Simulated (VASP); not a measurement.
# Ca3PbN (Pm-3m) in VASP: notebook, part 2 of 2

VASP 6.6.1.

### 4 Single point, PBE

The input, INCAR:

```
SYSTEM = Ca3PbN
ALGO = Normal
EDIFF = 1E-6
ENCUT = 600
GGA = PE
GGA_COMPAT = .False.
ISIF = 2
ISMEAR = -1
LASPH = .True.
LCHARG = .True.
LELF = .True.
LREAL = .False.
LVHAR = .True.
LWAVE = .False.
NBANDS = 32
NELM = 120
PREC = Accurate
SIGMA = 0.1
```

The input, KPOINTS:

```
k-points
0
Gamma
  2 2 2
  0 0 0
```

The input, POSCAR:

```
Ca3PbN
1.0
    5.9539870000      0.0000000000      0.0000000000
    0.0000000000      5.9539870000      0.0000000000
    0.0000000000      0.0000000000      5.9539870000
Ca Pb N
3 1 1
Direct
    0.5000000000      0.5000000000      0.0000000000
    0.5000000000      0.0000000000      0.5000000000
    0.0000000000      0.5000000000      0.5000000000
    0.5000000000      0.5000000000      0.5000000000
    0.0000000000      0.0000000000      0.0000000000
```

Potentials or basis: VASP PAW PBE potentials, release 64 (Ca_sv, Pb_d, N).

Started as:

```
> cat potpaw_PBE.64/Ca_sv/POTCAR potpaw_PBE.64/Pb_d/POTCAR potpaw_PBE.64/N/POTCAR > POTCAR
> mpirun -np 1 vasp_std > vasp.out
```

OUTCAR:

```text
SYSTEM = Ca3PbN
   EDIFF = 1E-6
   ENCUT = 600
   GGA = PE
   ISIF = 2
   ISMEAR = -1
   LASPH = .True.
   LREAL = .False.
   NELM = 120
   PREC = Accurate

 ion  position               nearest neighbor table
   1  0.500  0.500  0.000-   4 2.98   4 2.98
   2  0.500  0.000  0.500-   4 2.98   4 2.98
   3  0.000  0.500  0.500-   4 2.98   4 2.98
   4  0.500  0.500  0.500-   1 2.98   2 2.98   3 2.98   1 2.98   2 2.98   3 2.98
   5  0.000  0.000  0.000-

  LATTYP: Found a simple cubic cell.
 ALAT       =     5.9539870000

  Lattice vectors:

 A1 = (   5.9539870000,   0.0000000000,   0.0000000000)
 A2 = (   0.0000000000,   5.9539870000,   0.0000000000)
 A3 = (   0.0000000000,   0.0000000000,   5.9539870000)

Analysis of symmetry for initial positions (statically):
=====================================================================
 Subroutine PRICEL returns:
 Original cell was already a primitive cell.

 Routine SETGRP: Setting up the symmetry group for a
 simple cubic supercell.

 Subroutine GETGRP returns: Found 48 space group operations
 (whereof 48 operations were pure point group operations)
 out of a pool of 48 trial point group operations.

The static configuration has the point symmetry O_h .

Analysis of symmetry for dynamics (positions and initial velocities):
=====================================================================
 Subroutine PRICEL returns:
 Original cell was already a primitive cell.

 Routine SETGRP: Setting up the symmetry group for a
 simple cubic supercell.

[... 100 lines left out ...]
   NELECT =      49.0000    total number of electrons
   NUPDOWN=      -1.0000    fix difference up-down
   EMIN   =  10.00;   EMAX   =-10.00  energy-range for DOS
   EFERMI =   0.00;   METHOD = LEGACY
   ISMEAR =    -1;   SIGMA  =   0.10  broadening in eV -4-tet -1-fermi 0-gaus
   EFERMI_NEDOS =   21; number of points for ismear=-14 and -15
   IALGO  =     38    algorithm
   IMIX   =      4    mixing-type and parameters
     AMIX     =   0.40;   BMIX     =  1.00
     AMIX_MAG =   1.60;   BMIX_MAG =  1.00
  volume/ion in A,a.u.               =      42.21       284.87
  Fermi-wavevector in a.u.,A,eV,Ry     =   1.006157  1.901361 13.773877  1.012351
  Thomas-Fermi vector in A             =   2.138881
   LORBIT       =      0    0 simple, 1 ext, 2 COOP (PROOUT), +10 PAW based schemes
   GGA     = PE    functional components
   LHFCALC =     F    Hartree Fock is set to
   AEXX    =    0.0000 exact exchange contribution
   IVDW    =     0    specifies the selected vdW correction
   LEPSILON=     F    determine dielectric tensor
   LRPA    =     F    only Hartree local field effects (RPA)
 non-spin polarized calculation
  energy-cutoff  :      600.00
  volume of cell :      211.07
 maximum number of plane-waves:      7088
 NGX is ok and might be reduce to    48

 number of electron      49.0000000 magnetization

 Free energy of the ion-electron system (eV)
  ---------------------------------------------------
  ext. energy  EPLUGINS =         0.00000000
  ---------------------------------------------------
  free energy    TOTEN  =       -13.15237571 eV

  energy without entropy =      -12.96975097  energy(sigma->0) =      -13.06106334

 E-fermi :   1.1003     XC(G=0):  -7.1994

 val. band max:        0.9357025588   @ k =   0.5000   0.5000   0.0000
 cond. band min:       1.3529517858   @ k =   0.0000   0.0000   0.0000
 fundamental gap:      0.4172492271
 Fermi energy:         1.1002868059

 k-point     1 :       0.0000    0.0000    0.0000
  band No.  band energies     occupation
      1     -40.9508      2.00000
      2     -40.9458      2.00000
      3     -40.9458      2.00000
      4     -21.9890      2.00000
      5     -21.9890      2.00000
      6     -21.9890      2.00000
[... 129 lines left out ...]
     31       3.4034      0.00000
     32       3.4858      0.00000

------------------------ aborting loop because EDIFF is reached ----------------------------------------

  FORCE on cell =-STRESS in cart. coord.  units (eV):
  Direction    XX          YY          ZZ          XY          YZ          ZX
  --------------------------------------------------------------------------------------
  -------------------------------------------------------------------------------------
  Total       -1.1156666     -1.1156666     -1.1156666      0.0000000     -0.0000000      0.0000000
  in kB       -8.4687900     -8.4687900     -8.4687900      0.0000000     -0.0000000      0.0000000
  external PRESSURE =      -8.4687900 kB  Pullay stress =       0.0000000 kB

 VOLUME and BASIS-vectors are now :
 -----------------------------------------------------------------------------
  energy-cutoff  :      600.00
  volume of cell :      211.07
      direct lattice vectors                 reciprocal lattice vectors
     5.953987000  0.000000000  0.000000000     0.167954683  0.000000000  0.000000000
     0.000000000  5.953987000  0.000000000     0.000000000  0.167954683  0.000000000
     0.000000000  0.000000000  5.953987000     0.000000000  0.000000000  0.167954683

 POSITION                                       TOTAL-FORCE (eV/Angst)
 -----------------------------------------------------------------------------------
      2.97699      2.97699      0.00000         0.000000      0.000000      0.000000
      2.97699      0.00000      2.97699         0.000000      0.000000      0.000000
      0.00000      2.97699      2.97699         0.000000      0.000000      0.000000
      2.97699      2.97699      2.97699         0.000000      0.000000      0.000000
      0.00000      0.00000      0.00000         0.000000      0.000000      0.000000
 -----------------------------------------------------------------------------------
    total drift:                                0.000000     -0.000000     -0.000000

  FREE ENERGIE OF THE ION-ELECTRON SYSTEM (eV)
  ---------------------------------------------------
  free  energy   TOTEN  =       -13.1523757086 eV

  energy  without entropy=      -12.9697509656  energy(sigma->0) =      -13.06106334
```

OSZICAR:

```text
N       E                     dE             d eps       ncg     rms          rms(c)
DAV:   1     0.520515331238E+03    0.52052E+03   -0.23947E+04   256   0.154E+03
DAV:   2     0.328346836303E+02   -0.48768E+03   -0.47629E+03   256   0.432E+02
DAV:   3    -0.123294179313E+02   -0.45164E+02   -0.43332E+02   432   0.120E+02
DAV:   4    -0.162066303451E+02   -0.38772E+01   -0.38229E+01   376   0.304E+01
DAV:   5    -0.164979159076E+02   -0.29129E+00   -0.29101E+00   488   0.747E+00    0.136E+01
DAV:   6    -0.251406472502E+02   -0.86427E+01   -0.10349E+02   352   0.152E+01    0.203E+01
DAV:   7    -0.133959630627E+02    0.11745E+02   -0.20254E+01   344   0.621E+00    0.535E+00
DAV:   8    -0.132366523182E+02    0.15931E+00   -0.36184E+00   336   0.505E+00    0.263E+00
DAV:   9    -0.131444770186E+02    0.92175E-01   -0.64349E-01   352   0.311E+00    0.623E-01
DAV:  10    -0.131513380259E+02   -0.68610E-02   -0.46719E-02   416   0.110E+00    0.301E-01
DAV:  11    -0.131517923411E+02   -0.45432E-03   -0.97984E-03   400   0.390E-01    0.105E-01
DAV:  12    -0.131523150592E+02   -0.52272E-03   -0.10237E-03   376   0.150E-01    0.421E-02
DAV:  13    -0.131523624097E+02   -0.47350E-04   -0.20383E-04   344   0.559E-02    0.110E-02
DAV:  14    -0.131523745535E+02   -0.12144E-04   -0.34226E-05   368   0.224E-02    0.386E-03
DAV:  15    -0.131523761703E+02   -0.16168E-05   -0.31774E-06   264   0.789E-03    0.291E-03
DAV:  16    -0.131523757086E+02    0.46172E-06   -0.40765E-07   224   0.456E-03
   1 F= -.13152376E+02 E0= -.13061063E+02  d E =-.182625E+00
```

Run time: 43 s. Hardware: 1 thread of Intel Xeon 8481C, shared host; peak memory 0.34 GiB.

Results:

```
Free energy            : -13.1524 eV
Pressure               : -0.8 GPa
Band gap on the k mesh : zero (an odd number of electrons rules out a gap without spin polarisation)
```

Caveat: the k points lie up to 0.53 Å⁻¹ apart, too coarse for converged energies and pressures of a metal; spin-orbit coupling is left out, which moves the levels of the heavy elements.

### 5 The runs side by side

| k mesh | gap on the mesh (eV) | pressure (GPa) |
| --- | --- | --- |
| 4 × 4 × 4 | none | -0.8 |
| 3 × 3 × 3 | none | -0.8 |
| 2 × 2 × 2 | none | -0.8 |

Alike in all rows: task single point; level PBE; potentials or basis VASP PAW PBE potentials, release 64 (Ca_sv, Pb_d, N); no spin polarisation; cell as given; cutoff (eV) 600; smearing fermi-dirac 0.1 eV.

Caveats: some runs use coarse meshes; spin-orbit coupling is left out, which moves the levels of the heavy elements.

Absolute energies hang on the potentials; compare differences alone.

The gap in the log of VASP goes by the Fermi energy; the results here count the filled bands.